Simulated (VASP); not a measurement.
# CsH (Fm-3m) in VASP: a series of runs

The runs below take CsH through relaxation of cell and atoms, single point, relaxation of the atoms, with r2SCAN.

All numbers are computed with VASP 6.6.1; they aren't measurements. Logs are shortened: lines on timing, memory, paths and dates and some standing lists are left out, and cuts for length are marked.

### 1 The cell of the first run

The structure is cubic, space group Fm-3m (No. 225). The conventional cell has a = 6.376 Å, b = 6.376 Å, c = 6.376 Å, α = 90.00°, β = 90.00°, γ = 90.00°. Within 4.2 Å of Cs (site symmetry m-3m) lie 6 H at 3.19 Å. Within 4.2 Å of H (site symmetry m-3m) lie 6 Cs at 3.19 Å.

### 2 Relaxation of cell and atoms, r2SCAN

Input file POSCAR:

```
CsH
1.0
    0.0000000000      3.1880000000      3.1880000000
    3.1880000000      0.0000000000      3.1880000000
    3.1880000000      3.1880000000      0.0000000000
Cs H
1 1
Direct
    0.0000000000      0.0000000000      0.0000000000
    0.5000000000      0.5000000000      0.5000000000
```

Input file INCAR.step1:

```
SYSTEM = CsH
PREC     = Accurate       ! precision mode
ENCUT    = 600            ! plane-wave cutoff, eV
ISMEAR   = -1             ! smearing method
SIGMA    = 0.02           ! smearing width, eV
LREAL    = .FALSE.        ! projectors in reciprocal space
LASPH    = .TRUE.         ! aspherical terms in the spheres
NELM     = 60             ! most SCF steps
GGA      = PE             ! functional
ALGO     = Normal         ! electronic algorithm
EDIFF    = 1E-4           ! SCF threshold, eV
LWAVE    = .TRUE.         ! write WAVECAR
LCHARG   = .FALSE.        ! write CHGCAR
```

Input file INCAR.step2:

```
SYSTEM = CsH
PREC     = Accurate       ! precision mode
ENCUT    = 600            ! plane-wave cutoff, eV
EDIFF    = 1E-6           ! SCF threshold, eV
ISMEAR   = -1             ! smearing method
SIGMA    = 0.02           ! smearing width, eV
LREAL    = .FALSE.        ! projectors in reciprocal space
LASPH    = .TRUE.         ! aspherical terms in the spheres
NELM     = 60             ! most SCF steps
ALGO     = Normal         ! electronic algorithm
ISIF     = 3              ! what is computed and relaxed
LWAVE    = .FALSE.        ! write WAVECAR
LCHARG   = .FALSE.        ! write CHGCAR
METAGGA  = R2SCAN         ! meta-GGA
LMIXTAU  = .TRUE.       
IBRION   = 2              ! ionic algorithm
NSW      = 80             ! ionic steps
EDIFFG   = -0.01          ! ionic threshold
ISTART   = 1
```

Input file KPOINTS:

```
Automatic mesh
0
G
  8 8 8
  0 0 0
```

Potentials or basis: VASP PAW PBE potentials, release 64 (Cs_sv, H).

On the command line:

```
> cat potpaw_PBE.64/Cs_sv/POTCAR potpaw_PBE.64/H/POTCAR > POTCAR
> cp INCAR.step1 INCAR
> mpirun -np 1 vasp_std > vasp.out
> cp INCAR.step2 INCAR
> mpirun -np 1 vasp_std > vasp.out
```

OUTCAR:

```text
SYSTEM = CsH
   PREC = Accurate
   ENCUT = 600
   EDIFF = 1E-6
   ISMEAR = -1
   LREAL = .FALSE.
   LASPH = .TRUE.
   NELM = 60
   ISIF = 3
   METAGGA = R2SCAN
   IBRION = 2
   NSW = 80
   EDIFFG = -0.01
   ISTART = 1

 ion  position               nearest neighbor table
   1  0.000  0.000  0.000-
   2  0.500  0.500  0.500-

  LATTYP: Found a face centered cubic cell.
 ALAT       =     6.3760000000

  Lattice vectors:

 A1 = (   0.0000000000,   3.1880000000,   3.1880000000)
 A2 = (   3.1880000000,   0.0000000000,   3.1880000000)
 A3 = (   3.1880000000,   3.1880000000,   0.0000000000)

Analysis of symmetry for initial positions (statically):
=====================================================================
 Subroutine PRICEL returns:
 Original cell was already a primitive cell.

 Routine SETGRP: Setting up the symmetry group for a
 face centered cubic supercell.

 Subroutine GETGRP returns: Found 48 space group operations
 (whereof 48 operations were pure point group operations)
 out of a pool of 48 trial point group operations.

The static configuration has the point symmetry O_h .

Analysis of symmetry for dynamics (positions and initial velocities):
=====================================================================
 Subroutine PRICEL returns:
 Original cell was already a primitive cell.

 Routine SETGRP: Setting up the symmetry group for a
 face centered cubic supercell.

 Subroutine GETGRP returns: Found 48 space group operations
 (whereof 48 operations were pure point group operations)
 out of a pool of 48 trial point group operations.

The dynamic configuration has the point symmetry O_h .

 Subroutine INISYM returns: Found 48 space group operations
 (whereof 48 operations are pure point group operations),
 and found     1 'primitive' translations

----------------------------------------------------------------------------------------

                                     Primitive cell

  volume of cell :      64.8015

  direct lattice vectors                    reciprocal lattice vectors
     0.000000000  3.188000000  3.188000000    -0.156838143  0.156838143  0.156838143
     3.188000000  0.000000000  3.188000000     0.156838143 -0.156838143  0.156838143
     3.188000000  3.188000000  0.000000000     0.156838143  0.156838143 -0.156838143

  length of vectors
     4.508512837  4.508512837  4.508512837     0.271651632  0.271651632  0.271651632

  position of ions in fractional coordinates (direct lattice)
     0.000000000  0.000000000  0.000000000
     0.500000000  0.500000000  0.500000000

  ion indices of the primitive-cell ions
   primitive index   ion index
                 1           1
                 2           2

----------------------------------------------------------------------------------------

 KPOINTS: Automatic mesh

Automatic generation of k-mesh.
 Grid dimensions read from file:
 generate k-points for:    8    8    8

 Generating k-lattice:

  Cartesian coordinates                     Fractional coordinates (reciprocal lattice)
    -0.019604768  0.019604768  0.019604768     0.125000000  0.000000000  0.000000000
     0.019604768 -0.019604768  0.019604768     0.000000000  0.125000000  0.000000000
     0.019604768  0.019604768 -0.019604768     0.000000000  0.000000000  0.125000000

  Length of vectors
     0.033956454  0.033956454  0.033956454

  Shift w.r.t. Gamma in fractional coordinates (k-lattice)
     0.000000000  0.000000000  0.000000000

 Subroutine IBZKPT returns following result:
 ===========================================

 Found     29 irreducible k-points:

 Following reciprocal coordinates:
            Coordinates               Weight
  0.000000  0.000000  0.000000      1.000000
  0.125000  0.000000  0.000000      8.000000
  0.250000  0.000000  0.000000      8.000000
  0.375000  0.000000  0.000000      8.000000
  0.500000  0.000000  0.000000      4.000000
  0.125000  0.125000  0.000000      6.000000
[... 16 lines left out ...]
  0.500000  0.250000  0.125000     48.000000
 -0.375000  0.250000  0.125000     24.000000
 [... further k-points ...]
   k-points           NKPTS =     29   k-points in BZ     NKDIM =     29   number of bands    NBANDS=      9
   number of dos      NEDOS =    301   number of ions     NIONS =      2
   total plane-waves  NPLWV =  46656
   dimension x,y,z NGX =    36 NGY =   36 NGZ =   36
   dimension x,y,z NGXF=    72 NGYF=   72 NGZF=   72
   ions per type =               1   1
   NGX,Y,Z   is equivalent  to a cutoff of  13.27, 13.27, 13.27 a.u.
   NGXF,Y,Z  is equivalent  to a cutoff of  26.55, 26.55, 26.55 a.u.
 SYSTEM =  CsH
   PREC   = accura    normal or accurate (medium, high low for compatibility)
   ISTART =      1    job   : 0-new  1-cont  2-samecut
   ICHARG =      0    charge: 1-file 2-atom 10-const
   ISPIN  =      1    spin polarized calculation?
   LNONCOLLINEAR =      F non collinear calculations
   LSORBIT =      F    spin-orbit coupling
   LASPH  =      T    aspherical Exc in radial PAW
   ENCUT  =  600.0 eV  44.10 Ry    6.64 a.u.   9.00  9.00  9.00*2*pi/ulx,y,z
   NELM   =     60;   NELMIN=  2; NELMDL=  0     # of ELM steps
   EDIFF  = 0.1E-05   stopping-criterion for ELM
   LREAL  =      F    real-space projection
   EDIFFG = -.1E-01   stopping-criterion for IOM
   NSW    =     80    number of steps for IOM
   IBRION =      2    ionic relax: 0-MD 1-quasi-New 2-CG
   NFREE  =      1    steps in history (QN), initial steepest desc. (CG)
   ISIF   =      3    stress and relaxation
   ISYM   =      2    0-nonsym 1-usesym 2-fastsym
   POTIM  = 0.5000    time-step for ionic-motion
   TEBEG  =    0.0;   TEEND  =   0.0 temperature during run
   PSTRESS=    0.0 pullay stress
   NELECT =      10.0000    total number of electrons
   NUPDOWN=      -1.0000    fix difference up-down
   EMIN   =  10.00;   EMAX   =-10.00  energy-range for DOS
   EFERMI =   0.00;   METHOD = LEGACY
   ISMEAR =    -1;   SIGMA  =   0.02  broadening in eV -4-tet -1-fermi 0-gaus
   EFERMI_NEDOS =   21; number of points for ismear=-14 and -15
   IALGO  =     38    algorithm
   IMIX   =      4    mixing-type and parameters
     AMIX     =   0.40;   BMIX     =  1.00
     AMIX_MAG =   1.60;   BMIX_MAG =  1.00
  volume/ion in A,a.u.               =      32.40       218.65
  Fermi-wavevector in a.u.,A,eV,Ry     =   0.878105  1.659378 10.491026  0.771069
  Thomas-Fermi vector in A             =   1.998146
   LORBIT       =      0    0 simple, 1 ext, 2 COOP (PROOUT), +10 PAW based schemes
   METAGGA = R2SCAN    functional components
   LHFCALC =     F    Hartree Fock is set to
   AEXX    =    0.0000 exact exchange contribution
   IVDW    =     0    specifies the selected vdW correction
   LEPSILON=     F    determine dielectric tensor
   LRPA    =     F    only Hartree local field effects (RPA)
 conjugate gradient relaxation of ions
 non-spin polarized calculation
  energy-cutoff  :      600.00
  volume of cell :       64.80
 maximum number of plane-waves:      2200
   NGX = 17   NGY = 17   NGZ = 17

--------------------------------------- Ionic step        1  -------------------------------------------

 number of electron       9.9999999 magnetization

 Free energy of the ion-electron system (eV)
  ---------------------------------------------------
  ext. energy  EPLUGINS =         0.00000000
  ---------------------------------------------------
  free energy    TOTEN  =       -28.98871119 eV

  energy without entropy =      -28.98871119  energy(sigma->0) =      -28.98871119

------------------------ aborting loop because EDIFF is reached ----------------------------------------

  FORCE on cell =-STRESS in cart. coord.  units (eV):
  Direction    XX          YY          ZZ          XY          YZ          ZX
  --------------------------------------------------------------------------------------
  -------------------------------------------------------------------------------------
  Total        0.0265409      0.0265409      0.0265409     -0.0000000     -0.0000000      0.0000000
  in kB        0.6562074      0.6562074      0.6562074     -0.0000000     -0.0000000      0.0000000
  external PRESSURE =       0.6562074 kB  Pullay stress =       0.0000000 kB

 VOLUME and BASIS-vectors are now :
 -----------------------------------------------------------------------------
  energy-cutoff  :      600.00
  volume of cell :       64.80
      direct lattice vectors                 reciprocal lattice vectors
     0.000000000  3.188000000  3.188000000    -0.156838143  0.156838143  0.156838143
     3.188000000  0.000000000  3.188000000     0.156838143 -0.156838143  0.156838143
     3.188000000  3.188000000  0.000000000     0.156838143  0.156838143 -0.156838143
[... 37 lines left out ...]
 POSITION                                       TOTAL-FORCE (eV/Angst)
 -----------------------------------------------------------------------------------
      6.38008      3.19004      3.19004         0.000000      0.000000     -0.000000
      3.19004      3.19004      3.19004        -0.000000      0.000000      0.000000
 -----------------------------------------------------------------------------------
    total drift:                                0.000000      0.000000      0.000000

  FREE ENERGIE OF THE ION-ELECTRON SYSTEM (eV)
  ---------------------------------------------------
  free  energy   TOTEN  =       -28.9887509657 eV

  energy  without entropy=      -28.9887509657  energy(sigma->0) =      -28.98875097

--------------------------------------- Ionic step        3  -------------------------------------------

 number of electron       9.9999999 magnetization

 Free energy of the ion-electron system (eV)
  ---------------------------------------------------
  ext. energy  EPLUGINS =         0.00000000
  ---------------------------------------------------
  free energy    TOTEN  =       -28.98878493 eV

  energy without entropy =      -28.98878493  energy(sigma->0) =      -28.98878493

 E-fermi :   0.2329     XC(G=0):  -7.5267

 val. band max:       -0.1495126620   @ k =   0.5000   0.0000   0.0000
 cond. band min:       2.5228458403   @ k =   0.5000   0.0000   0.0000
 fundamental gap:      2.6723585023
 Fermi energy:         0.2328763247

 k-point     1 :       0.0000    0.0000    0.0000
  band No.  band energies     occupation
      1     -22.2193      2.00000
      2      -8.3123      2.00000
      3      -8.3123      2.00000
      4      -8.3123      2.00000
      5      -1.7830      2.00000
      6       5.5411      0.00000
      7       5.5411      0.00000
      8       5.5411      0.00000
      9       6.1576      0.00000

 k-point     2 :       0.1250    0.0000    0.0000
  band No.  band energies     occupation
      1     -22.2080      2.00000
      2      -8.4483      2.00000
      3      -8.3258      2.00000
      4      -8.3258      2.00000
      5      -1.5549      2.00000
      6       4.9951      0.00000
      7       5.6573      0.00000
      8       5.6573      0.00000
      9       6.0082      0.00000
[... 253 lines left out ...]
 k-point    24 :      -0.3750    0.2500    0.1250
  band No.  band energies     occupation
      1     -22.1281      2.00000
      2      -9.0062      2.00000
      3      -8.6072      2.00000
      4      -8.4700      2.00000
      5      -0.5293      2.00000
      6       3.3040      0.00000
      7       4.7713      0.00000
      8       5.7490      0.00000
      9       7.8174      0.00000

 [... further k-points ...]

------------------------ aborting loop because EDIFF is reached ----------------------------------------

  FORCE on cell =-STRESS in cart. coord.  units (eV):
  Direction    XX          YY          ZZ          XY          YZ          ZX
  --------------------------------------------------------------------------------------
  -------------------------------------------------------------------------------------
  Total       -0.0067907     -0.0067907     -0.0067907      0.0000000     -0.0000000      0.0000000
  in kB       -0.1666133     -0.1666133     -0.1666133      0.0000000     -0.0000000      0.0000000
  external PRESSURE =      -0.1666133 kB  Pullay stress =       0.0000000 kB

 VOLUME and BASIS-vectors are now :
 -----------------------------------------------------------------------------
  energy-cutoff  :      600.00
  volume of cell :       65.30
      direct lattice vectors                 reciprocal lattice vectors
    -0.000000000  3.196163849  3.196163849    -0.156437537  0.156437537  0.156437537
     3.196163849 -0.000000000  3.196163849     0.156437537 -0.156437537  0.156437537
     3.196163849  3.196163849  0.000000000     0.156437537  0.156437537 -0.156437537

 POSITION                                       TOTAL-FORCE (eV/Angst)
 -----------------------------------------------------------------------------------
     -0.00000      0.00000      0.00000         0.000000      0.000000     -0.000000
      3.19616      3.19616      3.19616         0.000000      0.000000      0.000000
 -----------------------------------------------------------------------------------
    total drift:                               -0.000000      0.000000      0.000000

  FREE ENERGIE OF THE ION-ELECTRON SYSTEM (eV)
  ---------------------------------------------------
  free  energy   TOTEN  =       -28.9887849269 eV

  energy  without entropy=      -28.9887849269  energy(sigma->0) =      -28.98878493

 reached required accuracy - stopping structural energy minimisation
```

Run time: 2.1 min. Hardware: 1 thread of AMD EPYC 9R45 (Zen 5), shared host; peak memory 0.21 GiB.

What came out:

```
Free energy                           : -28.9888 eV
Relaxed volume                        : 32.65 Å³/atom
Relaxed cell                          : a = 4.520 Å, b = 4.520 Å, c = 4.520 Å, α = 60.00°, β = 60.00°, γ = 60.00°
Space group after relaxing (to 0.1 Å) : Fm-3m (No. 225)
Energy gained by relaxing             : 0.0 meV/atom
Ionic steps                           : 3
Pressure after relaxing               : 0.0 GPa
Band gap on the k mesh                : 2.67 eV
```

Final structure:
```
Cs H
1.0
     0.00000    3.19616    3.19616
     3.19616    0.00000    3.19616
     3.19616    3.19616    0.00000
Cs H
1 1
Direct
  0.00000 0.00000 0.00000
  0.50000 0.50000 0.50000
```

Caveat: the PAW data sets were made with another functional, which shifts forces and pressure a little; spin-orbit coupling is left out, which moves the levels of the heavy elements. Zero-point motion and thermal expansion aren't in these numbers.

(Part 1 of 2 ends here.)
